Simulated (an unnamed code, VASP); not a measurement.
# One calculation of Zn4Se3S, two programs

```
Zn Se S
1.0
     4.00308    0.00000    0.00000
     0.00000    4.00308    0.00000
     0.00000    0.00000   11.31617
Zn Se S
4 3 1
Direct
  0.50000 0.00000 0.88484
  0.00000 0.50000 0.11516
  0.50000 0.00000 0.37156
  0.00000 0.50000 0.62843
  0.50000 0.50000 0.24342
  0.00000 0.00000 0.50000
  0.50000 0.50000 0.75658
  0.00000 0.00000 0.00000
```

Alike in both runs: task single point; functional PBE; k mesh 4 × 4 × 2; occupations gaussian, width 0.1 eV; no spin polarisation.

|  | VASP | unnamed code |
| --- | --- | --- |
| version | VASP 6.6.1 | unnamed code |
| potentials or method | VASP PAW PBE potentials, release 64 (Zn, Se, S) | scalar-relativistic, plane waves, PAW |
| plane-wave cutoff (eV) | 520 | 420 |
| valence electrons in the cell | 72 | 102 |

|  | VASP | unnamed code | unnamed code less VASP |
| --- | --- | --- | --- |
| gap on the k mesh at the Fermi level (eV) | 1.30 | 1.30 | -0.001 |
| least direct gap on the mesh (eV) | 1.30 | 1.30 | -0.001 |
| pressure (GPa) | 0.3 | 0.1 | -0.21 |
| traceless stress, the component that is largest in VASP (GPa) | -0.23 | -0.23 | -0.002 |

The functional is the same, so the differences come from potentials, cutoffs and numerics. VASP's potentials hold 72 valence electrons a cell and the unnamed code's 102, so a difference there can come from the potentials and not from the codes.

Run times:

|  | VASP | unnamed code |
| --- | --- | --- |
| wall time | not given | 1.5 s |
| run on | 1 core | 4 threads |
| processor | Intel Xeon 6975P-C (Granite Rapids) | Intel Xeon 6975P-C (Granite Rapids) |
| launch command | `mpirun -np 1 vasp_std > vasp.out` | `dft run input.yaml --threads 4 --pin off --max-ram 8192MiB --backend cpu --events-out ev --progress --plain --runs-dir out` |

Each time is that of a single run on a host shared with other jobs, which can slow it. A time includes anything else that the run computed. The unnamed code was a development build.
